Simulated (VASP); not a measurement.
# ZnO (P6_3mc) in VASP: settings compared

The runs below take ZnO through single point, with PBE-based screened hybrid with 25 % exact exchange, b88 exchange, pbe correlation, r2SCANh.

Program: VASP 6.6.1. These are calculated values, not measurements. Logs are shortened: lines on timing, memory, paths and dates and some standing lists are left out, and cuts for length are marked.

## 1. The cell of the first run

The structure is hexagonal, space group P6_3mc (No. 186). Conventional cell: a = 3.249 Å, b = 3.249 Å, c = 5.206 Å, α = 90.00°, β = 90.00°, γ = 120.00°. Within 2.6 Å of Zn (site symmetry 3m) lie 4 O at 1.97 to 1.98 Å. O (site symmetry 3m) has 4 Zn at 1.97 to 1.98 Å within 2.6 Å.

## 2. Single point, PBE-based screened hybrid with 25 % exact exchange

Contents of POSCAR:

```
ZnO
1.0
    3.2493080000      0.0000000000      0.0000000000
   -1.6246540000      2.8139832727      0.0000000000
    0.0000000000      0.0000000000      5.2057090000
Zn O
2 2
Direct
    0.6666666667      0.3333333333      0.0000000000
    0.3333333333      0.6666666667      0.5000000000
    0.3333333333      0.6666666667      0.8790100000
    0.6666666667      0.3333333333      0.3790100000
```

Contents of INCAR.step1:

```
ALGO = Normal
EDIFF = 1E-5
ENCUT = 1000
GGA = PE
GGA_COMPAT = F
ISIF = 2
ISMEAR = -1
LASPH = T
LCHARG = F
LREAL = F
LWAVE = T
NBANDS = 26
NELM = 120
PREC = Accurate
SIGMA = 0.05
```

Contents of INCAR.step2:

```
AEXX = 0.25
ALGO = Normal
EDIFF = 1E-6
ENCUT = 1000
GGA = PE
GGA_COMPAT = F
HFSCREEN = 0.2078699
ISIF = 2
ISMEAR = -1
ISTART = 1
LASPH = T
LCHARG = F
LHFCALC = T
LREAL = F
LWAVE = F
NBANDS = 26
NELM = 120
PREC = Accurate
PRECFOCK = Normal
SIGMA = 0.05
```

Contents of KPOINTS:

```
k-points
0
Gamma
  5 5 3
```

Potentials or basis: VASP PAW PBE potentials, release 64 (Zn, O_h).

Run with:

```
$ cat potpaw_PBE.64/Zn/POTCAR potpaw_PBE.64/O_h/POTCAR > POTCAR
$ cp INCAR.step1 INCAR
$ mpirun -np 1 vasp_std > vasp.out
$ cp INCAR.step2 INCAR
$ mpirun -np 1 vasp_std > vasp.out
```

OUTCAR:

```text
AEXX = 0.25
   EDIFF = 1E-6
   ENCUT = 1000
   GGA = PE
   HFSCREEN = 0.2078699
   ISIF = 2
   ISMEAR = -1
   ISTART = 1
   LASPH = T
   LHFCALC = T
   LREAL = F
   NELM = 120
   PREC = Accurate
   PRECFOCK = Normal

 ion  position               nearest neighbor table
   1  0.667  0.333  0.000-   4 1.97   3 1.98   3 1.98   3 1.98
   2  0.333  0.667  0.500-   3 1.97   4 1.98   4 1.98   4 1.98
   3  0.333  0.667  0.879-   2 1.97   1 1.98   1 1.98   1 1.98
   4  0.667  0.333  0.379-   1 1.97   2 1.98   2 1.98   2 1.98

  LATTYP: Found a hexagonal cell.
 ALAT       =     3.2493080000
 C/A-ratio  =     1.6020977390

  Lattice vectors:

 A1 = (   3.2493080000,   0.0000000000,   0.0000000000)
 A2 = (  -1.6246540000,   2.8139832727,   0.0000000000)
 A3 = (   0.0000000000,   0.0000000000,   5.2057090000)

Analysis of symmetry for initial positions (statically):
=====================================================================
 Subroutine PRICEL returns:
 Original cell was already a primitive cell.

 Routine SETGRP: Setting up the symmetry group for a
 hexagonal supercell.

 Subroutine GETGRP returns: Found 12 space group operations
 (whereof  6 operations were pure point group operations)
 out of a pool of 24 trial point group operations.

The static configuration has the point symmetry C_3v.
 The point group associated with its full space group is C_6v.

Analysis of symmetry for dynamics (positions and initial velocities):
=====================================================================
 Subroutine PRICEL returns:
 Original cell was already a primitive cell.

 Routine SETGRP: Setting up the symmetry group for a
 hexagonal supercell.

 Subroutine GETGRP returns: Found 12 space group operations
 (whereof  6 operations were pure point group operations)
 out of a pool of 24 trial point group operations.

The dynamic configuration has the point symmetry C_3v.
 The point group associated with its full space group is C_6v.

 Subroutine INISYM returns: Found 12 space group operations
 (whereof  6 operations are pure point group operations),
 and found     1 'primitive' translations

----------------------------------------------------------------------------------------

                                     Primitive cell

  volume of cell :      47.5984

  direct lattice vectors                    reciprocal lattice vectors
     3.249308000  0.000000000  0.000000000     0.307757836  0.177684070  0.000000000
    -1.624654000  2.813983273  0.000000000     0.000000000  0.355368139  0.000000000
     0.000000000  0.000000000  5.205709000     0.000000000  0.000000000  0.192096792

  length of vectors
     3.249308000  3.249308000  5.205709000     0.355368139  0.355368139  0.192096792

  position of ions in fractional coordinates (direct lattice)
     0.666666667  0.333333333  0.000000000
     0.333333333  0.666666667  0.500000000
     0.333333333  0.666666667  0.879010000
     0.666666667  0.333333333  0.379010000

  ion indices of the primitive-cell ions
   primitive index   ion index
                 1           1
                 2           2
                 3           3
                 4           4

----------------------------------------------------------------------------------------

 KPOINTS: k-points

Automatic generation of k-mesh.
 Grid dimensions read from file:
 generate k-points for:    5    5    3

 Generating k-lattice:

  Cartesian coordinates                     Fractional coordinates (reciprocal lattice)
     0.061551567  0.035536814  0.000000000     0.200000000  0.000000000  0.000000000
     0.000000000  0.071073628  0.000000000     0.000000000  0.200000000  0.000000000
     0.000000000  0.000000000  0.064032264     0.000000000  0.000000000  0.333333333

  Length of vectors
     0.071073628  0.071073628  0.064032264

  Shift w.r.t. Gamma in fractional coordinates (k-lattice)
     0.000000000  0.000000000  0.000000000

 Subroutine IBZKPT returns following result:
 ===========================================

 Found     10 irreducible k-points:

 Following reciprocal coordinates:
            Coordinates               Weight
  0.000000  0.000000  0.000000      1.000000
  0.200000 -0.000000  0.000000      6.000000
  0.400000 -0.000000  0.000000      6.000000
  0.200000  0.200000  0.000000      6.000000
  0.400000  0.200000  0.000000      6.000000
  0.000000  0.000000  0.333333      2.000000
  0.200000 -0.000000  0.333333     12.000000
  0.400000 -0.000000  0.333333     12.000000
  0.200000  0.200000  0.333333     12.000000
  0.400000  0.200000  0.333333     12.000000
   k-points           NKPTS =     10   k-points in BZ     NKDIM =     75   number of bands    NBANDS=     26
   number of dos      NEDOS =    301   number of ions     NIONS =      4
   total plane-waves  NPLWV =  69984
   dimension x,y,z NGX =    36 NGY =   36 NGZ =   54
   dimension x,y,z NGXF=    72 NGYF=   72 NGZF=  108
   ions per type =               2   2
   NGX,Y,Z   is equivalent  to a cutoff of  18.42, 18.42, 17.25 a.u.
   NGXF,Y,Z  is equivalent  to a cutoff of  36.84, 36.84, 34.49 a.u.
 SYSTEM =  unknown system
   PREC   = accura    normal or accurate (medium, high low for compatibility)
   ISTART =      1    job   : 0-new  1-cont  2-samecut
   ICHARG =      0    charge: 1-file 2-atom 10-const
   ISPIN  =      1    spin polarized calculation?
   LNONCOLLINEAR =      F non collinear calculations
   LSORBIT =      F    spin-orbit coupling
   LASPH  =      T    aspherical Exc in radial PAW
   ENCUT  = 1000.0 eV  73.50 Ry    8.57 a.u.   8.38  8.38 13.42*2*pi/ulx,y,z
   NELM   =    120;   NELMIN=  2; NELMDL=  0     # of ELM steps
   EDIFF  = 0.1E-05   stopping-criterion for ELM
   LREAL  =      F    real-space projection
   EDIFFG = 0.1E-04   stopping-criterion for IOM
   NSW    =      0    number of steps for IOM
   IBRION =     -1    ionic relax: 0-MD 1-quasi-New 2-CG
   NFREE  =      0    steps in history (QN), initial steepest desc. (CG)
   ISIF   =      2    stress and relaxation
   ISYM   =      3    0-nonsym 1-usesym 2-fastsym
   POTIM  = 0.5000    time-step for ionic-motion
   TEBEG  =    0.0;   TEEND  =   0.0 temperature during run
   PSTRESS=    0.0 pullay stress
   NELECT =      36.0000    total number of electrons
   NUPDOWN=      -1.0000    fix difference up-down
   EMIN   =  10.00;   EMAX   =-10.00  energy-range for DOS
   EFERMI =   0.00;   METHOD = LEGACY
   ISMEAR =    -1;   SIGMA  =   0.05  broadening in eV -4-tet -1-fermi 0-gaus
   EFERMI_NEDOS =   21; number of points for ismear=-14 and -15
   IALGO  =     38    algorithm
   IMIX   =      1    mixing-type and parameters
     AMIX     =   0.40;   BMIX     =  1.00
     AMIX_MAG =   1.60;   BMIX_MAG =  1.00
  volume/ion in A,a.u.               =      11.90        80.30
  Fermi-wavevector in a.u.,A,eV,Ry     =   1.491574  2.818667 30.270160  2.224794
  Thomas-Fermi vector in A             =   2.604212
   LORBIT       =      0    0 simple, 1 ext, 2 COOP (PROOUT), +10 PAW based schemes
   GGA     = PE    functional components
   LHFCALC =     T    Hartree Fock is set to
   PRECFOCK=normal    Normal, Fast or Accurate (Low or Medium for compatibility)
   ENCUT4O =  -1.0   cutoff for four orbital integrals eV
   NKREDX  =     1    reduce k-point grid by
   NKREDY  =     1    reduce k-point grid by
   NKREDZ  =     1    reduce k-point grid by
   AEXX    =    0.2500 exact exchange contribution
   HFSCREEN=    0.2079 screening length (either q_TF or 0.3 A-1)
   HFSCREENC=   0.2079 screening length for correlation (either q_TF or 0.3 A-1)
   ENCUTFOCK=  -1.0 apply spherical cutoff to Coloumb kernel
   IVDW    =     0    specifies the selected vdW correction
   LEPSILON=     F    determine dielectric tensor
   LRPA    =     F    only Hartree local field effects (RPA)
 non-spin polarized calculation
  energy-cutoff  :     1000.00
  volume of cell :       47.60
 maximum number of plane-waves:      3441
 NGX is ok and might be reduce to    36

 number of electron      36.0000000 magnetization

 Free energy of the ion-electron system (eV)
  ---------------------------------------------------
  ext. energy  EPLUGINS =         0.00000000
  ---------------------------------------------------
  free energy    TOTEN  =       -22.73107771 eV

  energy without entropy =      -22.73107771  energy(sigma->0) =      -22.73107771

 E-fermi :   1.3799     XC(G=0):  -8.9203

 val. band max:        0.2609872959   @ k =   0.0000   0.0000   0.0000
 cond. band min:       2.7452780484   @ k =   0.0000   0.0000   0.0000
 fundamental gap:      2.4842907525
 Fermi energy:         1.3798552066

 k-point     1 :       0.0000    0.0000    0.0000
  band No.  band energies     occupation
      1     -19.2230      2.00000
      2     -18.4690      2.00000
      3      -6.3652      2.00000
      4      -6.3652      2.00000
      5      -6.3365      2.00000
      6      -6.1649      2.00000
[... 18 lines left out ...]
     25      16.6547      0.00000
     26      16.6547      0.00000

 k-point     2 :       0.2000   -0.0000    0.0000
  band No.  band energies     occupation
      1     -19.0118      2.00000
      2     -18.3835      2.00000
      3      -6.4589      2.00000
      4      -6.2553      2.00000
      5      -6.2391      2.00000
      6      -6.1082      2.00000
[... 18 lines left out ...]
     25      16.1122      0.00000
     26      16.8298      0.00000

 k-point     3 :       0.4000   -0.0000    0.0000
  band No.  band energies     occupation
      1     -18.6088      2.00000
      2     -18.2862      2.00000
      3      -6.4672      2.00000
      4      -6.1311      2.00000
      5      -6.1205      2.00000
      6      -5.7382      2.00000
[... 18 lines left out ...]
     25      15.6551      0.00000
     26      16.7920      0.00000

 k-point     4 :       0.2000    0.2000    0.0000
  band No.  band energies     occupation
      1     -18.6995      2.00000
      2     -18.2951      2.00000
      3      -6.3172      2.00000
      4      -6.3048      2.00000
      5      -6.0699      2.00000
      6      -5.9566      2.00000
[... 18 lines left out ...]
     25      14.4261      0.00000
     26      17.4147      0.00000

 k-point     5 :       0.4000    0.2000    0.0000
  band No.  band energies     occupation
      1     -18.4428      2.00000
      2     -18.2978      2.00000
      3      -6.3751      2.00000
      4      -6.0858      2.00000
      5      -5.8215      2.00000
      6      -5.6182      2.00000
[... 18 lines left out ...]
     25      15.0348      0.00000
     26      15.8780      0.00000

 k-point     6 :       0.0000    0.0000    0.3333
  band No.  band energies     occupation
      1     -19.0411      2.00000
      2     -18.6641      2.00000
      3      -6.4149      2.00000
      4      -6.3346      2.00000
      5      -6.3346      2.00000
      6      -6.2596      2.00000
[... 18 lines left out ...]
     25      15.9457      0.00000
     26      15.9457      0.00000

 k-point     7 :       0.2000   -0.0000    0.3333
  band No.  band energies     occupation
      1     -18.8567      2.00000
      2     -18.5422      2.00000
      3      -6.5044      2.00000
      4      -6.3667      2.00000
      5      -6.2064      2.00000
      6      -6.1781      2.00000
[... 18 lines left out ...]
     25      15.7064      0.00000
     26      16.2143      0.00000

 k-point     8 :       0.4000   -0.0000    0.3333
  band No.  band energies     occupation
      1     -18.5223      2.00000
      2     -18.3605      2.00000
      3      -6.5297      2.00000
      4      -6.3755      2.00000
      5      -6.0282      2.00000
      6      -5.8136      2.00000
[... 18 lines left out ...]
     25      15.9031      0.00000
     26      16.4723      0.00000

 k-point     9 :       0.2000    0.2000    0.3333
  band No.  band energies     occupation
      1     -18.5942      2.00000
      2     -18.3915      2.00000
      3      -6.4109      2.00000
      4      -6.3577      2.00000
      5      -6.0825      2.00000
      6      -6.0015      2.00000
[... 18 lines left out ...]
     25      14.9943      0.00000
     26      17.2048      0.00000

 k-point    10 :       0.4000    0.2000    0.3333
  band No.  band energies     occupation
      1     -18.3984      2.00000
      2     -18.3257      2.00000
      3      -6.3581      2.00000
      4      -6.1854      2.00000
      5      -6.0872      2.00000
      6      -5.7931      2.00000
[... 18 lines left out ...]
     25      16.1169      0.00000
     26      17.1056      0.00000

------------------------ aborting loop because EDIFF is reached ----------------------------------------

  FORCE on cell =-STRESS in cart. coord.  units (eV):
  Direction    XX          YY          ZZ          XY          YZ          ZX
  --------------------------------------------------------------------------------------
  -------------------------------------------------------------------------------------
  Total        0.3836336      0.3836336      0.7919867      0.0000000      0.0000000     -0.0000000
  in kB       12.9132315     12.9132315     26.6585288      0.0000000      0.0000000     -0.0000000
  external PRESSURE =      17.4949973 kB  Pullay stress =       0.0000000 kB

 VOLUME and BASIS-vectors are now :
 -----------------------------------------------------------------------------
  energy-cutoff  :     1000.00
  volume of cell :       47.60
      direct lattice vectors                 reciprocal lattice vectors
     3.249308000  0.000000000  0.000000000     0.307757836  0.177684070  0.000000000
    -1.624654000  2.813983273  0.000000000     0.000000000  0.355368139  0.000000000
     0.000000000  0.000000000  5.205709000     0.000000000  0.000000000  0.192096792

 POSITION                                       TOTAL-FORCE (eV/Angst)
 -----------------------------------------------------------------------------------
      1.62465      0.93799      0.00000         0.000000     -0.000000     -0.081727
     -0.00000      1.87599      2.60285        -0.000000      0.000000     -0.081727
     -0.00000      1.87599      4.57587        -0.000000     -0.000000      0.081727
      1.62465      0.93799      1.97302         0.000000      0.000000      0.081727
 -----------------------------------------------------------------------------------
    total drift:                                0.000000      0.000000      0.000374

  FREE ENERGIE OF THE ION-ELECTRON SYSTEM (eV)
  ---------------------------------------------------
  free  energy   TOTEN  =       -22.7310777139 eV

  energy  without entropy=      -22.7310777139  energy(sigma->0) =      -22.73107771
```

Wall time 1.7 h (1 thread of Intel Xeon Platinum 8375C at 2.90GHz (Ice Lake), shared host); peak memory 0.4 GiB.

What came out:

```
Free energy            : -22.7311 eV
Pressure               : 1.7 GPa
Largest force          : 0.082 eV/Å
Band gap on the k mesh : 2.48 eV
```

Forces on the atoms (eV/Å):
```
Zn   0.000  0.000 -0.082
Zn   0.000  0.000 -0.082
O    0.000  0.000  0.082
O    0.000  0.000  0.082
```

Stress tensor (GPa, compression positive):
```
1.29 0.00 0.00
0.00 1.29 0.00
0.00 0.00 2.67
```

Caveat: the k points lie up to 0.45 Å⁻¹ apart; the PAW data sets were made with another functional, which shifts forces and pressure a little.

(Continued in part 2 of 2.)
